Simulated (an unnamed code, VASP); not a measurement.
## One calculation of SiC16, two programs

```
C Si
1.0
     4.92987    0.00000    0.00000
     0.00000    4.42243    0.00000
     0.00000    0.00000   22.69375
C Si
16 1
Direct
  0.25000 0.41553 0.17626
  0.75000 0.41553 0.17626
  0.00000 0.51956 0.20018
  0.50000 0.51956 0.20018
  0.00000 0.72722 0.24809
  0.50000 0.72722 0.24809
  0.25000 0.83125 0.27201
  0.75000 0.83125 0.27201
  0.25000 0.04421 0.31987
  0.75000 0.04421 0.31987
  0.00000 0.15008 0.34260
  0.50000 0.15008 0.34260
  0.00000 0.37798 0.39006
  0.50000 0.37798 0.39006
  0.25000 0.47642 0.40953
  0.75000 0.47642 0.40953
  0.37500 0.22642 0.54613
```

Alike in both runs: task single point; functional PBE; dispersion D3(BJ); k mesh 6 × 6 × 1; occupations gaussian, width 0.05 eV; collinear spin.

```csv
,VASP,unnamed code
version,VASP 6.6.1,unnamed code
potentials or method,"VASP PAW PBE potentials, release 64 (C, Si)","scalar-relativistic, plane waves, PAW"
plane-wave cutoff (eV),520,420
valence electrons in the cell,68,68
```

```csv
,VASP,unnamed code,unnamed code less VASP
gap on the k mesh at the Fermi level (eV),none,none,-
rms of the force components (eV/Å),0.892,0.878,-0.0142
net moment per atom (μB),0.03,0.00,-0.025
size of the moment on the site where the two differ most (μB),0.29,1.05,+0.759
```

Site moments also hang on the region over which each program counts them. Atom by atom the forces differ by 0.212 eV/Å (rms over components). A gap of «none» marks a metal or a gap that the smearing closes. The unnamed code's warnings: seeded moment not kept.

Cost of the runs:

|  | VASP | unnamed code |
| --- | --- | --- |
| wall time | not given | 211 s |
| run on | 4 cores (one MPI rank each) | 2 threads |
| processor | virtual AMD Turin | Intel Xeon Platinum 8259CL (Skylake/Cascade Lake) |
| launch command | `mpirun -np 4 vasp_std > vasp.out` | `dft run input.yaml --threads 2 --pin off --max-ram 6144MiB --backend cpu --events-out ev --progress --plain --runs-dir out` |

Each run was timed once on a host shared with other jobs, which can slow it. A time includes anything else that the run computed. The unnamed code was a development build. These times show the scale of the cost.
